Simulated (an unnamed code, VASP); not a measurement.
## Two plane-wave programs on Re

The input INCAR:

```
SYSTEM = Re
ALGO = Normal ; EDIFF = 1E-7
EDIFFG = -0.01 ; ENCUT = 600
GGA = CA ; IBRION = 2
ISIF = 3 ; ISMEAR = -1
LASPH = .TRUE. ; LCHARG = .FALSE.
LREAL = .FALSE. ; LWAVE = .FALSE.
NELM = 100 ; NSW = 80
PREC = Accurate ; SIGMA = 0.1
```

The input KPOINTS:

```
k-points
0
G
  14 14 14
  0 0 0
```

The input POSCAR:

```
Re
1.0
   -1.5436774558      1.5436774558      1.5436774558
    1.5436774558     -1.5436774558      1.5436774558
    1.5436774558      1.5436774558     -1.5436774558
Re
1
Direct
    0.0000000000      0.0000000000      0.0000000000
```

Input for the unnamed code:

```yaml
crystal:
  lattice:
    - [-1.5436774558, 1.5436774558, 1.5436774558]
    - [1.5436774558, -1.5436774558, 1.5436774558]
    - [1.5436774558, 1.5436774558, -1.5436774558]
  atoms:
    - { symbol: Re, position: [0.0, 0.0, 0.0] }
hamiltonian:
  xc: lda
  pseudopotentials:
    kind: paw
    paw:
      Re: "pseudopotentials/Re.paw"
basis:
  ecutwfc: 420
  fft_grid_basis: typed
kpoints:
  mp_grid: { grid: [14, 14, 14], shift: [0, 0, 0] }
magnetization:
  spin_polarized: false
scf:
  occupations: { method: fermi_dirac, width: 0.1 }
relax:
  max_steps: 60
  f_tol: 0.01
  cell: {}
```

Alike in both runs: task relaxation of cell and atoms; functional LDA; k mesh 14 × 14 × 14; occupations fermi-dirac, width 0.1 eV; no spin polarisation.

|  | VASP | unnamed code |
| --- | --- | --- |
| version | VASP 6.6.1 | unnamed code |
| potentials or method | VASP PAW LDA potentials, release 64 (Re), cutoff 600 eV | plane waves (420 eV) with PAW, scalar-relativistic |
| valence electrons in the cell | 7 | 15 |

The unnamed code gave:

| Item | Value |
| --- | --- |
| relaxed volume (Å³/atom) | 14.46 |
| relaxed cell length with the largest relative difference (Å) | 2.658 |

Task: Estimate VASP's values.

Result: Relaxed volume (Å³/atom): 14.52; relaxed cell length with the largest relative difference (Å): 2.662.

LDA's correlation is that of Perdew and Zunger in VASP and of Perdew and Wang (1992) in the unnamed code. VASP's potentials hold 7 valence electrons a cell and the unnamed code's 15, so a difference there can come from the potentials and not from the codes.

Spin-orbit coupling is off throughout.

Time and hardware:

- unnamed code: 2.6 s of wall time on 2 threads of an Arm Neoverse V1.

Each run was timed once on a host shared with other jobs, which can slow it. The unnamed code's time covers its whole relaxation, of 5 steps. The unnamed code was a development build. These times show the scale of the cost.
